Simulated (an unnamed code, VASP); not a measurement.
**One calculation of AlNi2, two programs**

```xyz
6
Lattice="3.9740 0.0000 0.0000 -1.9870 3.4416 0.0000 0.0000 0.0000 4.9043" Properties=species:S:1:pos:R:3 pbc="T T T"
Al    0.0000    2.2944    0.9312
Al    1.9870    1.1472    3.9731
Ni    0.0000    2.2944    3.3600
Ni    1.9870    1.1472    1.5443
Ni    0.0000    0.0000    2.4521
Ni    0.0000    0.0000    0.0000
```

Alike in both runs: task single point; functional r2SCAN; k mesh 12 × 12 × 8; no spin polarisation.

|  | VASP | unnamed code |
| --- | --- | --- |
| version | VASP 6.6.1 | unnamed code |
| potentials or method | VASP PAW PBE potentials, release 64 (Al, Ni) | scalar-relativistic, plane waves, PAW |
| plane-wave cutoff (eV) | 520 | 500 |
| occupations | methfessel-paxton of order 1, width 0.3 eV | cold, width 0.3 eV |
| valence electrons in the cell | 46 | 78 |

The unnamed code gave:

* gap on the k mesh at the Fermi level (eV): none
* pressure (GPa): 0.4
* traceless stress, the component that is largest in VASP (GPa): -0.07
* rms of the force components (eV/Å): 0.005

**Question.** Estimate VASP's values.

**Answer.** gap on the k mesh at the Fermi level (eV): none; pressure (GPa): 0.6; traceless stress, the component that is largest in VASP (GPa): -0.10; rms of the force components (eV/Å): 0.002.

VASP's potentials were made for PBE, not for r2SCAN. Atom by atom the forces differ by 0.003 eV/Å (rms over components). A gap of «none» marks a metal or a gap that the smearing closes. VASP's potentials hold 46 valence electrons a cell and the unnamed code's 78, so a difference there can come from the potentials and not from the codes.

Time and hardware:

- unnamed code: 49 s of wall time on 1 thread of an Intel Xeon Platinum 8488C (Sapphire Rapids), started by `dft run input.yaml --threads 1 --pin off --max-ram 2560MiB --backend cpu --events-out ev --progress --plain --runs-dir out`.

Each time is that of a single run on a shared host, so it is rough. A run may also have computed things that aren't shown. The unnamed code was a development build. These times show the scale of the cost.
